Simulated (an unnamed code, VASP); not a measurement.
Two plane-wave programs on Y2Te

```
Y Te
1.0
    -1.93872    1.93872    5.78594
     1.93872   -1.93872    5.78594
     1.93872    1.93872   -5.78594
Y Te
2 1
Direct
  0.65553 0.65553 0.00000
  0.34447 0.34447 0.00000
  0.00000 0.00000 0.00000
```

Alike in both runs: functional PBE; k mesh 16 × 16 × 16; occupations gaussian, width 0.1 eV; no spin polarisation.

The unnamed code relaxed the structure, and its values are those at the end. VASP's run is a single point on that final structure, the one shown.

|  | VASP | unnamed code |
| --- | --- | --- |
| version | VASP 6.6.1 | unnamed code |
| potentials or method | VASP PAW PBE potentials, release 64 (Y_sv, Te) | scalar-relativistic, plane waves, PAW |
| plane-wave cutoff (eV) | 520 | 420 |
| valence electrons in the cell | 28 | 38 |

|  | VASP | unnamed code | unnamed code less VASP |
| --- | --- | --- | --- |
| gap on the k mesh at the Fermi level (eV) | none | none | - |
| pressure (GPa) | 0.0 | 0.0 | +0.04 |

A gap of «none» marks a metal or a gap that the smearing closes. VASP's potentials hold 28 valence electrons a cell and the unnamed code's 38, so a difference there can come from the potentials and not from the codes.

Spin-orbit coupling is off throughout.

Time and hardware:

- unnamed code: 108 s of wall time on 1 thread of an Intel Xeon 6975P-C (Granite Rapids), started by `dft run input.yaml --threads 1 --pin off --max-ram 2560MiB --backend cpu --events-out ev --progress --plain --runs-dir out`.

Each time is that of a single run on a shared host, so it is rough. The unnamed code's time covers its whole relaxation, of 6 steps. The unnamed code was a development build. These times show the scale of the cost.
